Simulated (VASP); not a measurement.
# TaN (P6_3/mmc) in VASP: a series of runs

Runs on TaN. Level: LDA. Tasks: single point, relaxation of cell and atoms.

Program: VASP 6.6.1. These are calculated values, not measurements. Logs are shortened: lines on timing, memory, paths and dates and some standing lists are left out, and cuts for length are marked.

## 1. The cell of the first run

It takes space group P6_3/mmc (No. 194, hexagonal). Conventional cell: a = 2.873 Å, b = 2.873 Å, c = 5.814 Å, α = 90.00°, β = 90.00°, γ = 120.00°. Within 3.0 Å of Ta (site symmetry -3m) lie 6 N at 2.21 Å and 8 Ta at 2.87 to 2.91 Å. Within 2.9 Å of N (site symmetry -6m2) lie 6 Ta at 2.21 Å and 6 N at 2.87 Å.

## 2. Single point, LDA

The input, INCAR:

```
  PREC = Accurate
  ENCUT = 520
  EDIFF = 1E-6
  ISMEAR = 0
  SIGMA = 0.1
  LREAL = F
  LASPH = T
  NELM = 60
  ALGO = Normal
  ISIF = 2
  LWAVE = F
  LCHARG = F
  GGA = CA
  NBANDS = 24
```

The input, KPOINTS:

```
Automatic mesh
0
Gamma
  6 6 4
```

The input, POSCAR:

```
TaN
1.0
    2.8727670490      0.0000000000      0.0000000000
   -1.4363835245      2.4878892436      0.0000000000
    0.0000000000      0.0000000000      5.8136402979
Ta N
2 2
Direct
    0.0000000000      0.0000000000      0.0000000000
    0.0000000000      0.0000000000      0.5000000000
    0.3333333333      0.6666666667      0.2500000000
    0.6666666667      0.3333333333      0.7500000000
```

Potentials or basis: VASP PAW LDA potentials, release 64 (Ta_pv, N).

On the command line:

```console
$ cat potpaw_LDA.64/Ta_pv/POTCAR potpaw_LDA.64/N/POTCAR > POTCAR
$ mpirun -np 1 vasp_std > vasp.out
```

OUTCAR:

```text
PREC = Accurate
   ENCUT = 520
   EDIFF = 1E-6
   ISMEAR = 0
   LREAL = F
   LASPH = T
   NELM = 60
   ISIF = 2
   GGA = CA

 ion  position               nearest neighbor table
   1  0.000  0.000  0.000-   3 2.21   4 2.21   4 2.21   3 2.21   4 2.21   3 2.21   2 2.91   2 2.91

   2  0.000  0.000  0.500-   3 2.21   4 2.21   4 2.21   3 2.21   4 2.21   3 2.21   1 2.91   1 2.91

   3  0.333  0.667  0.250-   1 2.21   2 2.21   1 2.21   2 2.21   1 2.21   2 2.21
   4  0.667  0.333  0.750-   1 2.21   2 2.21   1 2.21   2 2.21   1 2.21   2 2.21

  LATTYP: Found a hexagonal cell.
 ALAT       =     2.8727670490
 C/A-ratio  =     2.0237075261

  Lattice vectors:

 A1 = (   2.8727670490,   0.0000000000,   0.0000000000)
 A2 = (  -1.4363835245,   2.4878892436,   0.0000000000)
 A3 = (   0.0000000000,   0.0000000000,   5.8136402979)

Analysis of symmetry for initial positions (statically):
=====================================================================
 Subroutine PRICEL returns:
 Original cell was already a primitive cell.

 Routine SETGRP: Setting up the symmetry group for a
 hexagonal supercell.

 Subroutine GETGRP returns: Found 24 space group operations
 (whereof 12 operations were pure point group operations)
 out of a pool of 24 trial point group operations.

The static configuration has the point symmetry D_3d.
 The point group associated with its full space group is D_6h.

Analysis of symmetry for dynamics (positions and initial velocities):
=====================================================================
 Subroutine PRICEL returns:
 Original cell was already a primitive cell.

 Routine SETGRP: Setting up the symmetry group for a
 hexagonal supercell.

 Subroutine GETGRP returns: Found 24 space group operations
 (whereof 12 operations were pure point group operations)
 out of a pool of 24 trial point group operations.

The dynamic configuration has the point symmetry D_3d.
 The point group associated with its full space group is D_6h.

 Subroutine INISYM returns: Found 24 space group operations
 (whereof 12 operations are pure point group operations),
 and found     1 'primitive' translations

----------------------------------------------------------------------------------------

[... 88 lines left out ...]
   LSORBIT =      F    spin-orbit coupling
   LASPH  =      T    aspherical Exc in radial PAW
   ENCUT  =  520.0 eV  38.22 Ry    6.18 a.u.   5.34  5.34 10.81*2*pi/ulx,y,z
   NELM   =     60;   NELMIN=  2; NELMDL= -5     # of ELM steps
   EDIFF  = 0.1E-05   stopping-criterion for ELM
   LREAL  =      F    real-space projection
   EDIFFG = 0.1E-04   stopping-criterion for IOM
   NSW    =      0    number of steps for IOM
   IBRION =     -1    ionic relax: 0-MD 1-quasi-New 2-CG
   NFREE  =      0    steps in history (QN), initial steepest desc. (CG)
   ISIF   =      2    stress and relaxation
   ISYM   =      2    0-nonsym 1-usesym 2-fastsym
   POTIM  = 0.5000    time-step for ionic-motion
   TEBEG  =    0.0;   TEEND  =   0.0 temperature during run
   PSTRESS=    0.0 pullay stress
   NELECT =      32.0000    total number of electrons
   NUPDOWN=      -1.0000    fix difference up-down
   EMIN   =  10.00;   EMAX   =-10.00  energy-range for DOS
   EFERMI =   0.00;   METHOD = LEGACY
   ISMEAR =     0;   SIGMA  =   0.10  broadening in eV -4-tet -1-fermi 0-gaus
   EFERMI_NEDOS =   21; number of points for ismear=-14 and -15
   IALGO  =     38    algorithm
   IMIX   =      4    mixing-type and parameters
     AMIX     =   0.40;   BMIX     =  1.00
     AMIX_MAG =   1.60;   BMIX_MAG =  1.00
  volume/ion in A,a.u.               =      10.39        70.10
  Fermi-wavevector in a.u.,A,eV,Ry     =   1.500600  2.835723 30.637605  2.251800
  Thomas-Fermi vector in A             =   2.612079
   LORBIT       =      0    0 simple, 1 ext, 2 COOP (PROOUT), +10 PAW based schemes
   GGA     = CA    functional components
   LHFCALC =     F    Hartree Fock is set to
   AEXX    =    0.0000 exact exchange contribution
   IVDW    =     0    specifies the selected vdW correction
   LEPSILON=     F    determine dielectric tensor
   LRPA    =     F    only Hartree local field effects (RPA)
 non-spin polarized calculation
 Gauss-broadening in eV      SIGMA  =   0.10
  energy-cutoff  :      520.00
  volume of cell :       41.55
 maximum number of plane-waves:      1138
 NGX is ok and might be reduce to    24

 number of electron      31.9999999 magnetization

 Free energy of the ion-electron system (eV)
  ---------------------------------------------------
  ext. energy  EPLUGINS =         0.00000000
  ---------------------------------------------------
  free energy    TOTEN  =       -48.65678008 eV

  energy without entropy =      -48.64757929  energy(sigma->0) =      -48.65217969

 E-fermi :   8.3763     XC(G=0): -13.7804

 val. band max:        8.3226652613   @ k =   0.3333   0.3333   0.2500
 cond. band min:       8.3862025178   @ k =   0.1667  -0.0000   0.0000
 fundamental gap:      0.0635372565
 Fermi energy:         8.3762548236

 k-point     1 :       0.0000    0.0000    0.0000
  band No.  band energies     occupation
      1     -26.9316      2.00000
      2     -26.0136      2.00000
      3     -25.7316      2.00000
      4     -25.7316      2.00000
      5     -25.6558      2.00000
      6     -25.6558      2.00000
[... 556 lines left out ...]
     23      17.3182      0.00000
     24      17.3182      0.00000

------------------------ aborting loop because EDIFF is reached ----------------------------------------

  FORCE on cell =-STRESS in cart. coord.  units (eV):
  Direction    XX          YY          ZZ          XY          YZ          ZX
  --------------------------------------------------------------------------------------
  -------------------------------------------------------------------------------------
  Total        0.5051880      0.5051880      0.6134394      0.0000000      0.0000000      0.0000000
  in kB       19.4797776     19.4797776     23.6538951      0.0000000      0.0000000      0.0000000
  external PRESSURE =      20.8711501 kB  Pullay stress =       0.0000000 kB

 VOLUME and BASIS-vectors are now :
 -----------------------------------------------------------------------------
  energy-cutoff  :      520.00
  volume of cell :       41.55
      direct lattice vectors                 reciprocal lattice vectors
     2.872767049  0.000000000  0.000000000     0.348096446  0.200973577  0.000000000
    -1.436383525  2.487889244  0.000000000     0.000000000  0.401947154  0.000000000
     0.000000000  0.000000000  5.813640298     0.000000000  0.000000000  0.172009266

 POSITION                                       TOTAL-FORCE (eV/Angst)
 -----------------------------------------------------------------------------------
      0.00000      0.00000      0.00000         0.000000      0.000000      0.000000
      0.00000      0.00000      2.90682         0.000000      0.000000      0.000000
     -0.00000      1.65859      1.45341        -0.000000      0.000000      0.000000
      1.43638      0.82930      4.36023        -0.000000     -0.000000     -0.000000
 -----------------------------------------------------------------------------------
    total drift:                               -0.000000      0.000000      0.000000

  FREE ENERGIE OF THE ION-ELECTRON SYSTEM (eV)
  ---------------------------------------------------
  free  energy   TOTEN  =       -48.6567800796 eV

  energy  without entropy=      -48.6475792936  energy(sigma->0) =      -48.65217969
```

OSZICAR:

```text
N       E                     dE             d eps       ncg     rms          rms(c)
DAV:   1     0.260297458228E+03    0.26030E+03   -0.17255E+04  1008   0.140E+03
DAV:   2    -0.408844194257E+02   -0.30118E+03   -0.28685E+03  1224   0.403E+02
DAV:   3    -0.538433411055E+02   -0.12959E+02   -0.12782E+02  1264   0.796E+01
DAV:   4    -0.539896209140E+02   -0.14628E+00   -0.14603E+00  1168   0.854E+00
DAV:   5    -0.539913413903E+02   -0.17205E-02   -0.17203E-02  1264   0.808E-01    0.350E+01
DAV:   6    -0.489871464475E+02    0.50042E+01   -0.19376E+01  1160   0.305E+01    0.153E+01
DAV:   7    -0.487287366281E+02    0.25841E+00   -0.13462E+00  1152   0.739E+00    0.923E+00
DAV:   8    -0.486610833666E+02    0.67653E-01   -0.19649E-01  1216   0.339E+00    0.101E+00
DAV:   9    -0.486571512703E+02    0.39321E-02   -0.14861E-02  1160   0.749E-01    0.199E-01
DAV:  10    -0.486568982246E+02    0.25305E-03   -0.14570E-03  1272   0.365E-01    0.922E-02
DAV:  11    -0.486567790852E+02    0.11914E-03   -0.37628E-04  1160   0.135E-01    0.947E-03
DAV:  12    -0.486567800047E+02   -0.91952E-06   -0.17735E-05  1216   0.306E-02    0.281E-03
DAV:  13    -0.486567800796E+02   -0.74909E-07   -0.20749E-07   720   0.324E-03
   1 F= -.48656780E+02 E0= -.48652180E+02  d E =-.920079E-02
```

Wall time 44 s (1 thread of AMD EPYC 7R43 (Zen 3), shared host); peak memory 0.12 GiB.

What came out:

```
Free energy            : -48.6568 eV
Pressure               : 2.1 GPa
Band gap on the k mesh : zero (bands 16 and 17 overlap by 0.84 eV)
```

Stress tensor (GPa, compression positive):
```
1.95 0.00 0.00
0.00 1.95 0.00
0.00 0.00 2.37
```

Caveat: the k points lie up to 0.42 Å⁻¹ apart, too coarse for converged energies and pressures of a metal; spin-orbit coupling is left out, which moves the levels of the heavy elements.

## 3. Relaxation of cell and atoms, LDA

This run uses another cell than the first one, of 9.89 Å³/atom.

The input, INCAR:

```
SYSTEM = TaN
ALGO = Normal ; EDIFF = 1E-6
EDIFFG = -0.05 ; ENCUT = 600
IBRION = 2 ; ISIF = 3
ISMEAR = 0 ; LASPH = .True.
LCHARG = .False. ; LREAL = .False.
LWAVE = .False. ; NELM = 80
NSW = 100 ; PREC = Accurate
SIGMA = 0.1
```

The input, KPOINTS:

```
k-points
0
Gamma
  6 6 4
  0 0 0
```

The input, POSCAR:

```
TaN
1.0
    3.0480019786      0.0000000000      0.0000000000
   -1.5240009893      2.6396471442      0.0000000000
    0.0000000000      0.0000000000      4.9180000000
Ta N
2 2
Direct
    0.0000000000      0.0000000000      0.0000000000
    0.0000000000      0.0000000000      0.5000000000
    0.3333333333      0.6666666667      0.2500000000
    0.6666666667      0.3333333333      0.7500000000
```

Potentials or basis: VASP PAW LDA potentials, release 64 (Ta_pv, N).

On the command line:

```console
$ cat potpaw_LDA.64/Ta_pv/POTCAR potpaw_LDA.64/N/POTCAR > POTCAR
$ mpirun -np 1 vasp_std > vasp.out
```

OUTCAR:

```text
SYSTEM = TaN
   EDIFF = 1E-6
   EDIFFG = -0.05
   ENCUT = 600
   IBRION = 2
   ISIF = 3
   ISMEAR = 0
   LASPH = .True.
   LREAL = .False.
   NELM = 80
   NSW = 100
   PREC = Accurate

 ion  position               nearest neighbor table
   1  0.000  0.000  0.000-   3 2.15   4 2.15   3 2.15   4 2.15   4 2.15   3 2.15   2 2.46   2 2.46

   2  0.000  0.000  0.500-   3 2.15   4 2.15   3 2.15   4 2.15   4 2.15   3 2.15   1 2.46   1 2.46

   3  0.333  0.667  0.250-   1 2.15   2 2.15   1 2.15   2 2.15   1 2.15   2 2.15
   4  0.667  0.333  0.750-   1 2.15   2 2.15   1 2.15   2 2.15   1 2.15   2 2.15

  LATTYP: Found a hexagonal cell.
 ALAT       =     3.0480019786
 C/A-ratio  =     1.6135160130

  Lattice vectors:

 A1 = (   3.0480019786,   0.0000000000,   0.0000000000)
 A2 = (  -1.5240009893,   2.6396471442,   0.0000000000)
 A3 = (   0.0000000000,   0.0000000000,   4.9180000000)

Analysis of symmetry for initial positions (statically):
=====================================================================
 Subroutine PRICEL returns:
 Original cell was already a primitive cell.

 Routine SETGRP: Setting up the symmetry group for a
 hexagonal supercell.

 Subroutine GETGRP returns: Found 24 space group operations
 (whereof 12 operations were pure point group operations)
 out of a pool of 24 trial point group operations.

The static configuration has the point symmetry D_3d.
 The point group associated with its full space group is D_6h.

Analysis of symmetry for dynamics (positions and initial velocities):
=====================================================================
 Subroutine PRICEL returns:
 Original cell was already a primitive cell.

 Routine SETGRP: Setting up the symmetry group for a
 hexagonal supercell.

 Subroutine GETGRP returns: Found 24 space group operations
 (whereof 12 operations were pure point group operations)
 out of a pool of 24 trial point group operations.

The dynamic configuration has the point symmetry D_3d.
 The point group associated with its full space group is D_6h.
[... 121 lines left out ...]
  Fermi-wavevector in a.u.,A,eV,Ry     =   1.525252  2.882308 31.652508  2.326394
  Thomas-Fermi vector in A             =   2.633448
   LORBIT       =      0    0 simple, 1 ext, 2 COOP (PROOUT), +10 PAW based schemes
   GGA     = CA    functional components
   LHFCALC =     F    Hartree Fock is set to
   AEXX    =    0.0000 exact exchange contribution
   IVDW    =     0    specifies the selected vdW correction
   LEPSILON=     F    determine dielectric tensor
   LRPA    =     F    only Hartree local field effects (RPA)
 conjugate gradient relaxation of ions
 non-spin polarized calculation
 Gauss-broadening in eV      SIGMA  =   0.10
  energy-cutoff  :      600.00
  volume of cell :       39.57
 maximum number of plane-waves:      1350
   NGX = 13   NGY = 13   NGZ = 19

--------------------------------------- Ionic step        1  -------------------------------------------

 number of electron      32.0000002 magnetization

 Free energy of the ion-electron system (eV)
  ---------------------------------------------------
  ext. energy  EPLUGINS =         0.00000000
  ---------------------------------------------------
  free energy    TOTEN  =       -46.30730493 eV

  energy without entropy =      -46.29321160  energy(sigma->0) =      -46.30025827

------------------------ aborting loop because EDIFF is reached ----------------------------------------

  FORCE on cell =-STRESS in cart. coord.  units (eV):
  Direction    XX          YY          ZZ          XY          YZ          ZX
  --------------------------------------------------------------------------------------
  -------------------------------------------------------------------------------------
  Total        3.8597417      3.8597417     24.4145977      0.0000000     -0.0000000      0.0000000
  in kB      156.2856768    156.2856768    988.5770167      0.0000000     -0.0000000      0.0000000
  external PRESSURE =     433.7161234 kB  Pullay stress =       0.0000000 kB
[... 95 lines left out ...]
  FREE ENERGIE OF THE ION-ELECTRON SYSTEM (eV)
  ---------------------------------------------------
  free  energy   TOTEN  =       -47.5754084998 eV

  energy  without entropy=      -47.5598092930  energy(sigma->0) =      -47.56760890

[... ionic steps 4 to 8 ...]

--------------------------------------- Ionic step        9  -------------------------------------------

 number of electron      32.0000003 magnetization

------------------------ aborting loop because EDIFF is reached ----------------------------------------
[... 71 lines left out ...]
--------------------------------------- Ionic step       11  -------------------------------------------

 number of electron      32.0000003 magnetization

 Free energy of the ion-electron system (eV)
  ---------------------------------------------------
  ext. energy  EPLUGINS =         0.00000000
  ---------------------------------------------------
  free energy    TOTEN  =       -48.65523030 eV

  energy without entropy =      -48.64599967  energy(sigma->0) =      -48.65061498

 E-fermi :   8.3320     XC(G=0): -13.7596

 val. band max:        8.2770868973   @ k =   0.3333   0.3333   0.2500
 cond. band min:       8.3404150529   @ k =   0.1667   0.0000   0.0000
 fundamental gap:      0.0633281555
 Fermi energy:         8.3319642121

 k-point     1 :       0.0000    0.0000    0.0000
  band No.  band energies     occupation
      1     -26.9697      2.00000
      2     -26.0670      2.00000
      3     -25.7862      2.00000
      4     -25.7862      2.00000
      5     -25.7117      2.00000
      6     -25.7117      2.00000
[... 503 lines left out ...]
  FREE ENERGIE OF THE ION-ELECTRON SYSTEM (eV)
  ---------------------------------------------------
  free  energy   TOTEN  =       -48.6552302976 eV

  energy  without entropy=      -48.6459996720  energy(sigma->0) =      -48.65061498

 reached required accuracy - stopping structural energy minimisation
```

CONTCAR:

```text
TaN
   1.00000000000000
     2.8758889934428966   -0.0000000000000000    0.0000000000000000
    -1.4379444967214483    2.4905929267418401   -0.0000000000000000
    -0.0000000000000000   -0.0000000000000000    5.8234837411455169
  Ta              N
     2     2
Direct
     0.0000000000000000    1.0000000000000000    0.0000000000000000
     0.0000000000000000    1.0000000000000000    0.5000000000000000
     0.3333333332999970    0.6666666667000030    0.2500000000000000
     0.6666666667000030    0.3333333332999970    0.7500000000000000

  0.00000000E+00  0.00000000E+00  0.00000000E+00
  0.00000000E+00  0.00000000E+00  0.00000000E+00
  0.00000000E+00  0.00000000E+00  0.00000000E+00
  0.00000000E+00  0.00000000E+00  0.00000000E+00
```

Wall time 3.9 min (1 thread of AMD EPYC 7R43 (Zen 3), shared host); peak memory 0.12 GiB.

Results:

```yaml
Free_energy: -48.6552 eV
Relaxed_volume: 10.43 Å³/atom
Relaxed_cell: a = 2.876 Å, b = 2.876 Å, c = 5.823 Å, α = 90.00°, β = 90.00°, γ = 120.00°
Space_group_after_relaxing_to_0.1_Å: P6_3/mmc (No. 194)
Energy_gained_by_relaxing: 587.0 meV/atom
Ionic_steps: 11
Pressure_after_relaxing: 0.4 GPa
Band_gap_on_the_k_mesh: zero (bands 16 and 17 overlap by 0.84 eV)
```

Step by step:
| step | energy change (eV) | largest force (eV/Å) | pressure (GPa) | volume (Å³) |
| --- | --- | --- | --- | --- |
| 1 | 0.0000 | 0.0000 | 43.37 | 39.57 |
| 2 | 1.0162 | 0.0000 | -57.91 | 56.10 |
| 3 | -1.2681 | 0.0000 | -22.91 | 46.13 |
| 4 | -1.6088 | 0.0000 | -9.44 | 42.67 |
| 5 | -2.1740 | 0.0000 | -19.41 | 44.22 |
| 6 | -2.1709 | 0.0000 | -20.20 | 44.40 |
| 7 | -1.7229 | 0.0000 | 50.82 | 37.56 |
| 8 | -2.3475 | 0.0000 | -0.89 | 41.87 |
| 9 | -2.3477 | 0.0000 | -0.26 | 41.80 |
| 10 | -2.3476 | 0.0000 | 0.21 | 41.75 |
| 11 | -2.3479 | 0.0000 | 0.40 | 41.71 |

Final structure:
```
Ta N
1.0
     2.87589    0.00000    0.00000
    -1.43794    2.49059    0.00000
     0.00000    0.00000    5.82348
Ta N
2 2
Cartesian
  -1.4379 2.4906 0.0000
  -1.4379 2.4906 2.9117
  0.0000 1.6604 1.4559
  1.4379 0.8302 4.3676
```

Caveat: the k points lie up to 0.42 Å⁻¹ apart in the final cell, too coarse for converged energies and pressures of a metal; a cell axis changed by over 15 % at a fixed basis, so the end point is rough; spin-orbit coupling is left out, which moves the levels of the heavy elements.

The gap in the log of VASP goes by the Fermi energy; the results here count the filled bands.